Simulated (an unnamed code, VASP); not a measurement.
**Al2Cu: VASP beside the unnamed code**

INCAR

```
SYSTEM = Al2Cu
ALGO = Fast
EDIFF = 1E-6
ENCUT = 520
ISIF = 2
ISMEAR = 0
LASPH = .TRUE.
LCHARG = .FALSE.
LREAL = .FALSE.
LWAVE = .FALSE.
NBANDS = 16
NELM = 100
PREC = Accurate
SIGMA = 0.15
```

KPOINTS

```
k-points
0
G
  10 10 14
  0 0 0
```

POSCAR

```
Al2Cu
1.0
    4.2309000000      0.0000000000      0.0000000000
    0.0000000000      4.2309000000      0.0000000000
    0.0000000000      0.0000000000      2.6709000000
Al Cu
2 1
Direct
    0.5000000000      0.0000000000      0.5000000000
    0.0000000000      0.5000000000      0.5000000000
    0.0000000000      0.0000000000      0.0000000000
```

Input for the unnamed code:

```yaml
crystal:
  lattice:
    - [4.2309, 0.0, 0.0]
    - [0.0, 4.2309, 0.0]
    - [0.0, 0.0, 2.6709]
  atoms:
    - { symbol: Al, position: [0.5, 0.0, 0.5] }
    - { symbol: Al, position: [0.0, 0.5, 0.5] }
    - { symbol: Cu, position: [0.0, 0.0, 0.0] }
basis:
  ecutwfc: 520.0
kpoints:
  mp_grid: { grid: [10, 10, 14] }
hamiltonian:
  xc: lda
  pseudopotentials: { kind: paw, paw: { folder: soft_1 } }
scf:
  occupations: { method: gaussian, width: 0.15 }
output:
  forces: true
  stress: true
  eigenvalues: true
```

Alike in both runs: task single point; functional LDA; k mesh 10 × 10 × 14; occupations gaussian, width 0.15 eV; no spin polarisation.

```csv
,VASP,unnamed code
version,VASP 6.6.1,unnamed code
potentials or method,"VASP PAW LDA potentials, release 64 (Al, Cu), cutoff 520 eV","scalar-relativistic, plane waves, PAW"
valence electrons in the cell,17,25
```

VASP gave:

```
gap on the k mesh at the Fermi level (eV)                     : none
pressure (GPa)                                                : -2.0
traceless stress, the component that is largest in VASP (GPa) : 5.49
```

Question: Estimate the unnamed code's values.

Answer: gap on the k mesh at the Fermi level (eV): none; pressure (GPa): -2.2; traceless stress, the component that is largest in VASP (GPa): 5.50.

LDA's correlation is that of Perdew and Zunger in VASP and of Perdew and Wang (1992) in the unnamed code. A gap of «none» marks a metal or a gap that the smearing closes. VASP's potentials hold 17 valence electrons a cell and the unnamed code's 25, so a difference there can come from the potentials and not from the codes.

Time and hardware:

- unnamed code: 9.7 s of wall time on 2 threads of an Arm Neoverse N1, started by `dft run input.yaml --threads 2 --pin off --max-ram 4096MiB --backend cpu --events-out ev --progress --plain --runs-dir out`.

Each run was timed once on a host shared with other jobs, which can slow it. A time includes anything else that the run computed. The unnamed code was a development build.
